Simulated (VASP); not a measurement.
Input of a VASP 6.6.1 run:

File INCAR:

```
SYSTEM = SnSe2
ALGO = Normal
EDIFF = 1E-6
ENCUT = 400
GGA = PS
GGA_COMPAT = .FALSE.
ISIF = 2
ISMEAR = -1
LASPH = .TRUE.
LCHARG = .FALSE.
LREAL = .FALSE.
LWAVE = .FALSE.
NBANDS = 20
NELM = 120
PREC = Accurate
SIGMA = 0.02
```

KPOINTS

```
k-points
0
G
  4 4 4
  0 0 0
```

File POSCAR:

```
SnSe2
1.0
    1.9128630000      1.1043920000      6.3369880000
   -1.9128630000      1.1043920000      6.3369880000
    0.0000000000     -2.2087840000      6.3369880000
Sn Se
1 2
Direct
   -0.0016294214     -0.0030832631      0.0043364806
    0.2497049569      0.2489526814      0.2504561363
    0.7500643687      0.7555164058      0.7466526209
```

Potentials or basis: VASP PAW PBE potentials, release 64 (Sn_d, Se).

Run with:

```sh
$ cat potpaw_PBE.64/Sn_d/POTCAR potpaw_PBE.64/Se/POTCAR > POTCAR
$ mpirun -np 1 vasp_std > vasp.out
```

Problem. Predict the pressure.

Solution. -0.2 GPa.

Problem. What does it give for the largest force?

Solution. 0.232 eV/Å.

Problem. What does it give for the band gap on the k mesh?

Solution. 0.22 eV (least direct gap 0.39 eV).

Forces in eV/Å, atoms in the order of the input:
```
Sn  -0.032  0.100  0.095
Se   0.007 -0.036  0.126
Se   0.025 -0.064 -0.221
```

Caveat: the k points lie up to 0.48 Å⁻¹ apart; the atoms stand as in a frame of molecular dynamics; semilocal functionals underestimate gaps, and a narrow one can read as zero; the PAW data sets were made with another functional, which shifts forces and pressure a little; spin-orbit coupling is left out, which moves the levels of the heavy elements. A k mesh can miss the band edges.

Cost: the PBEsol single point behind this (3 atoms in its input) took 1.9 min of wall time on one MPI rank of Intel Xeon 8481C. The host was shared with other jobs, which can slow a run.
